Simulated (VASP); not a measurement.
Ca3AsP:

```xyz
5
Lattice="5.3339 0.0000 0.0000 0.0000 5.3339 0.0000 0.0000 0.0000 5.3339" Properties=species:S:1:pos:R:3 pbc="T T T"
Ca    0.0000    2.6669    2.6669
Ca    2.6669    0.0000    2.6669
Ca    2.6669    2.6669    0.0000
P     2.6669    2.6669    2.6669
As    0.0000    0.0000    0.0000
```

* Program: VASP 6.6.1
* Task: relaxation of cell and atoms
* Functional: LDA
* Potentials or basis: VASP PAW LDA potentials, release 64 (Ca_sv, P, As)
* Cutoff: 500 eV
* k mesh: 4 × 4 × 4
* Occupations: gaussian, width 0.01 eV
* Spin: no spin polarisation

At the start: pressure -2.8 GPa; volume 30.35 Å³/atom.

Question: Where does the relaxation end?

Answer: Over 3 steps the energy falls by 18.8 meV/atom and the volume is 28.28 Å³/atom (-6.8 %); space group Pm-3m (No. 221, to 0.1 Å) before and after.

The path:
```tsv
step	energy change (eV)	largest force (eV/Å)	pressure (GPa)	volume (Å³)
1	0.0000	0.0000	-2.76	151.75
2	-0.0934	0.0000	0.27	140.57
3	-0.0941	0.0000	0.00	141.41
```

Final structure:
```xyz
5
Lattice="5.2098 0.0000 0.0000 0.0000 5.2098 0.0000 0.0000 0.0000 5.2098" Properties=species:S:1:pos:R:3 pbc="T T T"
Ca    0.0000    2.6049    2.6049
Ca    2.6049    0.0000    2.6049
Ca    2.6049    2.6049    0.0000
P     2.6049    2.6049    2.6049
As    0.0000    0.0000    0.0000
```

The LDA cell relaxation behind this (5 atoms in its input) took 96 s on one MPI rank of Intel Xeon 8481C. Command: `mpirun -np 1 vasp_std > vasp.out`. The host was shared, so the time is rough.
